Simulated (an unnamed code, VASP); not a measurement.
# One calculation of Rb, two programs

```
CELL_PARAMETERS angstrom
5.10472 0.00000 0.00000
-2.55236 4.42082 0.00000
0.00000 0.00000 16.22032
ATOMIC_POSITIONS crystal
Rb 0.00000 0.00000 0.00000
Rb 0.00000 0.00000 0.50000
Rb 0.33333 0.66667 0.25000
Rb 0.66667 0.33333 0.75000
```

Alike in both runs: functional PBE; k mesh 6 × 6 × 4; occupations fermi-dirac, width 0.05 eV; no spin polarisation.

The unnamed code relaxed the structure, and its values are those at the end. VASP's run is a single point on that final structure, the one shown.

|  | VASP | unnamed code |
| --- | --- | --- |
| version | VASP 6.6.1 | unnamed code |
| potentials or method | VASP PAW PBE potentials, release 64 (Rb_sv) | PAW with the unnamed code's default frozen-core files, scalar-relativistic |
| plane-wave cutoff (eV) | 520 | 420 |
| valence electrons in the cell | 36 | 36 |

```tsv
	VASP	unnamed code	unnamed code less VASP
pressure (GPa)	0.0	0.0	0.00
```

How long it took:

- unnamed code: 155 s of wall time on 1 thread of an Arm Neoverse V2, started by `dft run input.yaml --threads 1 --pin off --max-ram 3072MiB --backend cpu --events-out ev --progress --plain --runs-dir out`.

Each run was timed once on a host shared with other jobs, which can slow it. The unnamed code's time covers its whole relaxation, of 25 steps. The unnamed code was a development build. These times show the scale of the cost.
